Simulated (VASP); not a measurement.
Write the native input for VASP 6.6.1 that does the following.

| Item | Value |
| --- | --- |
| Task | relaxation of cell and atoms |
| Functional | PBE |
| Potentials or basis | VASP PAW PBE potentials, release 64 (S) |
| Cutoff | 600 eV |
| k mesh | 14 × 14 × 14 |
| Occupations | fermi-dirac, width 0.08 eV |
| Spin | no spin polarisation |
| Target pressure | 58 GPa |
| Dipole correction | no |
| Further INCAR settings | ALGO = Normal; EDIFF = 1e-06; IBRION = 2; EDIFFG = -0.005; NSW = 32; ISIF = 3 |

The structure of S lies in POSCAR:

```
S
1.0
    1.4657437804     -0.8462475662      3.1363347843
    0.0000000000      1.6924951324      3.1363347843
   -1.4657437804     -0.8462475662      3.1363347843
S
2
Direct
    0.2499999030      0.2499999030      0.2499999030
   -0.2499999030     -0.2499999030     -0.2499999030
```

These files were run (other wordings do the same):

INCAR

```
SYSTEM = S
PREC = Accurate ; ENCUT = 600
EDIFF = 1E-6 ; ISMEAR = -1
SIGMA = 0.08 ; LREAL = .False.
LASPH = .True. ; NELM = 60
ALGO = Normal ; ISIF = 3
LWAVE = .False. ; LCHARG = .False.
GGA = PE ; IBRION = 2
NSW = 32 ; EDIFFG = -0.005
PSTRESS = 580.0
```

KPOINTS

```
Automatic mesh
0
Gamma
  14 14 14
  0 0 0
```

Potentials or basis: VASP PAW PBE potentials, release 64 (S).

Run with:

```console
$ cat potpaw_PBE.64/S/POTCAR > POTCAR
$ mpirun -np 1 vasp_std > vasp.out
```

Results of the run:

```
Relaxed volume                                             : 11.64 Å³/atom
Relaxed cell                                               : a = 3.563 Å, b = 3.563 Å, c = 3.563 Å, α = 48.52°, β = 48.52°, γ = 48.52°
Space group after relaxing (to 0.1 Å)                      : R-3m (No. 166)
Energy change on relaxing (the run minimises the enthalpy) : +9.5 meV/atom
Ionic steps                                                : 6
Pressure after relaxing                                    : 58.0 GPa
Band gap on the k mesh                                     : zero (bands 6 and 7 overlap by 6.11 eV)
```

Caveat: the cell is relaxed towards a set pressure, so the run minimises the enthalpy, not the energy.

It took 83 s on 1 thread of Intel(R) Xeon(R) 6975P-C (Granite Rapids), on a shared host, peak memory 0.2 GiB.
